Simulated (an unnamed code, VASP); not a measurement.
**FeCo: VASP beside the unnamed code**

Contents of INCAR:

```
  PREC = Accurate
  ENCUT = 600
  EDIFF = 1E-7
  ISMEAR = 0
  SIGMA = 0.1
  LREAL = False
  LASPH = True
  NELM = 200
  ALGO = Normal
  ISIF = 3
  LWAVE = False
  LCHARG = False
  ISPIN = 2
  MAGMOM = 3.17 2.08
  LORBIT = 11
  LMAXMIX = 4
  GGA = PE
  IBRION = 2
  NSW = 80
  EDIFFG = -0.01
  GGA_COMPAT = False
  NELMIN = 4
```

File KPOINTS:

```
Automatic mesh
0
Gamma
  14 14 14
```

POSCAR

```
FeCo
1.0
    2.8433307418      0.0000000000      0.0000000000
    0.0000000000      2.8433307418      0.0000000000
    0.0000000000      0.0000000000      2.8433307418
Fe Co
1 1
Direct
    0.5000000000      0.5000000000      0.5000000000
    0.0000000000      0.0000000000      0.0000000000
```

Input for the unnamed code:

```yaml
crystal:
  lattice:
    - [2.8433307418, 0.0, 0.0]
    - [0.0, 2.8433307418, 0.0]
    - [0.0, 0.0, 2.8433307418]
  atoms:
    - { symbol: Fe, position: [0.5, 0.5, 0.5], spin: 3.17 }
    - { symbol: Co, position: [0.0, 0.0, 0.0], spin: 2.08 }
basis:
  ecutwfc: 420
kpoints:
  mp_grid: { grid: [14, 14, 14] }
hamiltonian:
  xc: pbe
scf:
  occupations: { method: gaussian, width: 0.1 }
output:
  forces: true
  stress: true
  eigenvalues: true
  populations: true
magnetization:
  spin_polarized: true
relax:
  adjacent_minimum: "off"
  f_tol: 0.01
  max_steps: 60
  cell: { stress_tol: 0.1 }
```

Alike in both runs: task relaxation of cell and atoms; functional PBE; k mesh 14 × 14 × 14; occupations gaussian, width 0.1 eV; collinear spin.

|  | VASP | unnamed code |
| --- | --- | --- |
| version | VASP 6.6.1 | unnamed code |
| potentials or method | VASP PAW PBE potentials, release 64 (Fe, Co) | scalar-relativistic, plane waves, PAW |
| plane-wave cutoff (eV) | 600 | 420 |
| valence electrons in the cell | 17 | 33 |

VASP gave:

* gap on the k mesh at the Fermi level, each at its own relaxed structure (eV): none
* net moment per atom (μB): 2.26
* size of the moment on the site where the two differ most (μB): 1.76
* relaxed volume (Å³/atom): 11.48
* relaxed length of the cell vector where the two differ most in proportion (Å): 2.842

Problem. What did the unnamed code give for the same quantities?

Solution. gap on the k mesh at the Fermi level, each at its own relaxed structure (eV): none; net moment per atom (μB): 2.27; size of the moment on the site where the two differ most (μB): 1.83; relaxed volume (Å³/atom): 11.51; relaxed length of the cell vector where the two differ most in proportion (Å): 2.845.

Site moments also hang on the region over which each program counts them. A gap of «none» marks a metal or a gap that the smearing closes. VASP's potentials hold 17 valence electrons a cell and the unnamed code's 33, so a difference there can come from the potentials and not from the codes.
